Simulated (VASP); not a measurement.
# Si (Fd-3m) in VASP: a series of runs

The runs below take Si through single point, with PBE.

All numbers are computed with VASP 6.6.1; they aren't measurements. Logs are shortened: lines on timing, memory, paths and dates and some standing lists are left out, and cuts for length are marked.

## Step 1: The cell of the first run

The structure is cubic, space group Fd-3m (No. 227). The conventional cell has a = 5.336 Å, b = 5.336 Å, c = 5.336 Å, α = 90.00°, β = 90.00°, γ = 90.00°. Si (site symmetry -43m) has 4 Si at 2.31 Å within 3.1 Å.

## Step 2: Single point, PBE

INCAR

```
SYSTEM = Si
PREC = Accurate
ENCUT = 500
EDIFF = 1E-6
ISMEAR = 0
SIGMA = 0.02
LREAL = .FALSE.
LASPH = .TRUE.
NELM = 120
ALGO = Normal
ISIF = 2
LWAVE = .FALSE.
LCHARG = .FALSE.
GGA = PE
NBANDS = 11
GGA_COMPAT = .FALSE.
```

KPOINTS

```
regular mesh
0
G
  12 12 12
  0 0 0
```

POSCAR

```
Si
1.0
    0.0000000000      2.6681294748      2.6681294748
    2.6681294748      0.0000000000      2.6681294748
    2.6681294748      2.6681294748      0.0000000000
Si
2
Direct
    0.7500000000      0.7500000000      0.7500000000
    0.5000000000      0.5000000000      0.5000000000
```

Potentials or basis: VASP PAW PBE potentials, release 64 (Si).

The run is started by

```
cat potpaw_PBE.64/Si/POTCAR > POTCAR
mpirun -np 1 vasp_std > vasp.out
```

OUTCAR:

```text
SYSTEM = Si
   PREC = Accurate
   ENCUT = 500
   EDIFF = 1E-6
   ISMEAR = 0
   LREAL = .FALSE.
   LASPH = .TRUE.
   NELM = 120
   ISIF = 2
   GGA = PE

 ion  position               nearest neighbor table
   1  0.750  0.750  0.750-   2 2.31   2 2.31   2 2.31   2 2.31
   2  0.500  0.500  0.500-   1 2.31   1 2.31   1 2.31   1 2.31

  LATTYP: Found a face centered cubic cell.
 ALAT       =     5.3362589496

  Lattice vectors:

 A1 = (   0.0000000000,   2.6681294748,   2.6681294748)
 A2 = (   2.6681294748,   0.0000000000,   2.6681294748)
 A3 = (   2.6681294748,   2.6681294748,   0.0000000000)

Analysis of symmetry for initial positions (statically):
=====================================================================
 Subroutine PRICEL returns:
 Original cell was already a primitive cell.

 Routine SETGRP: Setting up the symmetry group for a
 face centered cubic supercell.

 Subroutine GETGRP returns: Found 48 space group operations
 (whereof 24 operations were pure point group operations)
 out of a pool of 48 trial point group operations.

The static configuration has the point symmetry T_d .
 The point group associated with its full space group is O_h .

Analysis of symmetry for dynamics (positions and initial velocities):
=====================================================================
 Subroutine PRICEL returns:
 Original cell was already a primitive cell.

 Routine SETGRP: Setting up the symmetry group for a
 face centered cubic supercell.

 Subroutine GETGRP returns: Found 48 space group operations
 (whereof 24 operations were pure point group operations)
 out of a pool of 48 trial point group operations.

The dynamic configuration has the point symmetry T_d .
 The point group associated with its full space group is O_h .

 Subroutine INISYM returns: Found 48 space group operations
 (whereof 24 operations are pure point group operations),
 and found     1 'primitive' translations

----------------------------------------------------------------------------------------

                                     Primitive cell

  volume of cell :      37.9884

  direct lattice vectors                    reciprocal lattice vectors
     0.000000000  2.668129475  2.668129475    -0.187397203  0.187397203  0.187397203
     2.668129475  0.000000000  2.668129475     0.187397203 -0.187397203  0.187397203
     2.668129475  2.668129475  0.000000000     0.187397203  0.187397203 -0.187397203

  length of vectors
     3.773304889  3.773304889  3.773304889     0.324581476  0.324581476  0.324581476

[... 88 lines left out ...]
   POTIM  = 0.5000    time-step for ionic-motion
   TEBEG  =    0.0;   TEEND  =   0.0 temperature during run
   PSTRESS=    0.0 pullay stress
   NELECT =       8.0000    total number of electrons
   NUPDOWN=      -1.0000    fix difference up-down
   EMIN   =  10.00;   EMAX   =-10.00  energy-range for DOS
   EFERMI =   0.00;   METHOD = LEGACY
   ISMEAR =     0;   SIGMA  =   0.02  broadening in eV -4-tet -1-fermi 0-gaus
   EFERMI_NEDOS =   21; number of points for ismear=-14 and -15
   IALGO  =     38    algorithm
   IMIX   =      4    mixing-type and parameters
     AMIX     =   0.40;   BMIX     =  1.00
     AMIX_MAG =   1.60;   BMIX_MAG =  1.00
  volume/ion in A,a.u.               =      18.99       128.18
  Fermi-wavevector in a.u.,A,eV,Ry     =   0.973990  1.840575 12.907261  0.948657
  Thomas-Fermi vector in A             =   2.104414
   LORBIT       =      0    0 simple, 1 ext, 2 COOP (PROOUT), +10 PAW based schemes
   GGA     = PE    functional components
   LHFCALC =     F    Hartree Fock is set to
   AEXX    =    0.0000 exact exchange contribution
   IVDW    =     0    specifies the selected vdW correction
   LEPSILON=     F    determine dielectric tensor
   LRPA    =     F    only Hartree local field effects (RPA)
 non-spin polarized calculation
 Gauss-broadening in eV      SIGMA  =   0.02
  energy-cutoff  :      500.00
  volume of cell :       37.99
 maximum number of plane-waves:       982
   NGX = 13   NGY = 13   NGZ = 13

 number of electron       8.0000000 magnetization

 Free energy of the ion-electron system (eV)
  ---------------------------------------------------
  ext. energy  EPLUGINS =         0.00000000
  ---------------------------------------------------
  free energy    TOTEN  =       -10.78479511 eV

  energy without entropy =      -10.78479511  energy(sigma->0) =      -10.78479511

 E-fermi :   6.4724     XC(G=0):  -9.6169

 val. band max:        6.3710858040   @ k =   0.0000   0.0000   0.0000
 cond. band min:       6.8440719056   @ k =   0.4167   0.4167   0.0000
 fundamental gap:      0.4729861016
 Fermi energy:         6.4724409504

 k-point     1 :       0.0000    0.0000    0.0000
  band No.  band energies     occupation
      1      -5.9569      2.00000
      2       6.3711      2.00000
      3       6.3711      2.00000
      4       6.3711      2.00000
      5       8.9566      0.00000
      6       8.9566      0.00000
      7       8.9566      0.00000
      8      10.3633      0.00000
      9      14.1156      0.00000
     10      14.1156      0.00000
     11      14.5440      0.00000
[... 309 lines left out ...]
 k-point    24 :      -0.4167    0.1667    0.0000
  band No.  band energies     occupation
      1      -3.2056      2.00000
      2      -0.6110      2.00000
      3       3.2606      2.00000
      4       4.7073      2.00000
      5       8.5776      0.00000
      6      10.5680      0.00000
      7      10.7957      0.00000
      8      14.5565      0.00000
      9      15.1724      0.00000
     10      15.2824      0.00000
     11      17.8039      0.00000

 [... further k-points ...]

------------------------ aborting loop because EDIFF is reached ----------------------------------------

  FORCE on cell =-STRESS in cart. coord.  units (eV):
  Direction    XX          YY          ZZ          XY          YZ          ZX
  --------------------------------------------------------------------------------------
  -------------------------------------------------------------------------------------
  Total        1.8138044      1.8138044      1.8138044      0.0000000      0.0000000      0.0000000
  in kB       76.4980456     76.4980456     76.4980456      0.0000000      0.0000000      0.0000000
  external PRESSURE =      76.4980456 kB  Pullay stress =       0.0000000 kB

 VOLUME and BASIS-vectors are now :
 -----------------------------------------------------------------------------
  energy-cutoff  :      500.00
  volume of cell :       37.99
      direct lattice vectors                 reciprocal lattice vectors
     0.000000000  2.668129475  2.668129475    -0.187397203  0.187397203  0.187397203
     2.668129475  0.000000000  2.668129475     0.187397203 -0.187397203  0.187397203
     2.668129475  2.668129475  0.000000000     0.187397203  0.187397203 -0.187397203

 POSITION                                       TOTAL-FORCE (eV/Angst)
 -----------------------------------------------------------------------------------
      4.00219      4.00219      4.00219        -0.000000     -0.000000     -0.000000
      2.66813      2.66813      2.66813         0.000000      0.000000      0.000000
 -----------------------------------------------------------------------------------
    total drift:                                0.000000      0.000000     -0.000000

  FREE ENERGIE OF THE ION-ELECTRON SYSTEM (eV)
  ---------------------------------------------------
  free  energy   TOTEN  =       -10.7847951129 eV

  energy  without entropy=      -10.7847951129  energy(sigma->0) =      -10.78479511
```

OSZICAR:

```text
N       E                     dE             d eps       ncg     rms          rms(c)
DAV:   1     0.834267092254E+01    0.83427E+01   -0.32870E+03  1584   0.574E+02
DAV:   2    -0.104484488803E+02   -0.18791E+02   -0.18024E+02  2107   0.867E+01
DAV:   3    -0.109934563038E+02   -0.54501E+00   -0.54321E+00  2035   0.130E+01
DAV:   4    -0.109975038884E+02   -0.40476E-02   -0.40470E-02  1863   0.140E+00
DAV:   5    -0.109975411672E+02   -0.37279E-04   -0.37278E-04  2034   0.127E-01    0.523E+00
DAV:   6    -0.108487656526E+02    0.14878E+00   -0.88850E-02  1785   0.122E+00    0.320E+00
DAV:   7    -0.107833909426E+02    0.65375E-01   -0.16344E-01  1799   0.177E+00    0.239E-01
DAV:   8    -0.107845857251E+02   -0.11948E-02   -0.67253E-03  1811   0.448E-01    0.859E-02
DAV:   9    -0.107847688602E+02   -0.18314E-03   -0.17091E-04  1966   0.828E-02    0.637E-02
DAV:  10    -0.107847948600E+02   -0.26000E-04   -0.22730E-05  1856   0.275E-02    0.790E-03
DAV:  11    -0.107847951129E+02   -0.25295E-06   -0.20570E-06  1908   0.746E-03
   1 F= -.10784795E+02 E0= -.10784795E+02  d E =-.137530E-15
```

stdout:

```text
POSCAR found type information on POSCAR Si
 POSCAR found :  1 types and       2 ions
 scaLAPACK will be used
 LDA part: xc-table for (Slater+PW92), standard interpolation
 POSCAR, INCAR and KPOINTS ok, starting setup
 FFT: planning ... GRIDC
 FFT: planning ... GRID_SOFT
 FFT: planning ... GRID
 WAVECAR not read
 entering main loop
```

Run time: 17 s. Hardware: 1 thread of Intel Xeon (Emerald Rapids), shared host; peak memory 0.15 GiB.

What came out:

```
Free energy            : -10.7848 eV
Pressure               : 7.6 GPa
Band gap on the k mesh : 0.47 eV (least direct gap 2.59 eV)
```

Caveat: the cell stands under pressure. A k mesh can miss the band edges.

## Step 3: Single point, PBE

INCAR

```
ALGO = Normal
EDIFF = 1E-6
ENCUT = 500
GGA = PE
GGA_COMPAT = False
ISIF = 2
ISMEAR = 0
LASPH = True
LCHARG = False
LREAL = False
LWAVE = False
NBANDS = 11
NELM = 120
PREC = Accurate
SIGMA = 0.02
```

KPOINTS

```
k-points
0
Gamma
  16 16 16
```

POSCAR is that of step 2.

Potentials or basis: VASP PAW PBE potentials, release 64 (Si).

The run is started by

```
cat potpaw_PBE.64/Si/POTCAR > POTCAR
mpirun -np 1 vasp_std > vasp.out
```

OUTCAR:

```text
EDIFF = 1E-6
   ENCUT = 500
   GGA = PE
   ISIF = 2
   ISMEAR = 0
   LASPH = True
   LREAL = False
   NELM = 120
   PREC = Accurate

 ion  position               nearest neighbor table
   1  0.750  0.750  0.750-   2 2.31   2 2.31   2 2.31   2 2.31
   2  0.500  0.500  0.500-   1 2.31   1 2.31   1 2.31   1 2.31

  LATTYP: Found a face centered cubic cell.
 ALAT       =     5.3362589496

  Lattice vectors:

 A1 = (   0.0000000000,   2.6681294748,   2.6681294748)
[... 524 lines left out ...]
------------------------ aborting loop because EDIFF is reached ----------------------------------------

  FORCE on cell =-STRESS in cart. coord.  units (eV):
  Direction    XX          YY          ZZ          XY          YZ          ZX
  --------------------------------------------------------------------------------------
  -------------------------------------------------------------------------------------
  Total        1.8137152      1.8137152      1.8137152      0.0000000      0.0000000      0.0000000
  in kB       76.4942838     76.4942838     76.4942838      0.0000000      0.0000000      0.0000000
  external PRESSURE =      76.4942838 kB  Pullay stress =       0.0000000 kB

 VOLUME and BASIS-vectors are now :
 -----------------------------------------------------------------------------
  energy-cutoff  :      500.00
  volume of cell :       37.99
      direct lattice vectors                 reciprocal lattice vectors
     0.000000000  2.668129475  2.668129475    -0.187397203  0.187397203  0.187397203
     2.668129475  0.000000000  2.668129475     0.187397203 -0.187397203  0.187397203
     2.668129475  2.668129475  0.000000000     0.187397203  0.187397203 -0.187397203

 POSITION                                       TOTAL-FORCE (eV/Angst)
 -----------------------------------------------------------------------------------
      4.00219      4.00219      4.00219         0.000000     -0.000000      0.000000
      2.66813      2.66813      2.66813        -0.000000      0.000000     -0.000000
 -----------------------------------------------------------------------------------
    total drift:                                0.000000      0.000000     -0.000000

  FREE ENERGIE OF THE ION-ELECTRON SYSTEM (eV)
  ---------------------------------------------------
  free  energy   TOTEN  =       -10.7849390664 eV

  energy  without entropy=      -10.7849390664  energy(sigma->0) =      -10.78493907
```

stdout:

```text
POSCAR found type information on POSCAR Si
 POSCAR found :  1 types and       2 ions
 scaLAPACK will be used
 LDA part: xc-table for (Slater+PW92), standard interpolation
 POSCAR, INCAR and KPOINTS ok, starting setup
 FFT: planning ... GRIDC
 FFT: planning ... GRID_SOFT
 FFT: planning ... GRID
 WAVECAR not read
 entering main loop
```

It took 20 s on 1 thread of Intel Xeon 8481C, shared host; peak memory 0.18 GiB.

Results:

| Item | Value |
| --- | --- |
| Free energy | -10.7849 eV |
| Pressure | 7.6 GPa |
| Band gap on the k mesh | 0.47 eV (least direct gap 2.59 eV) |

Caveat: the cell stands under pressure.
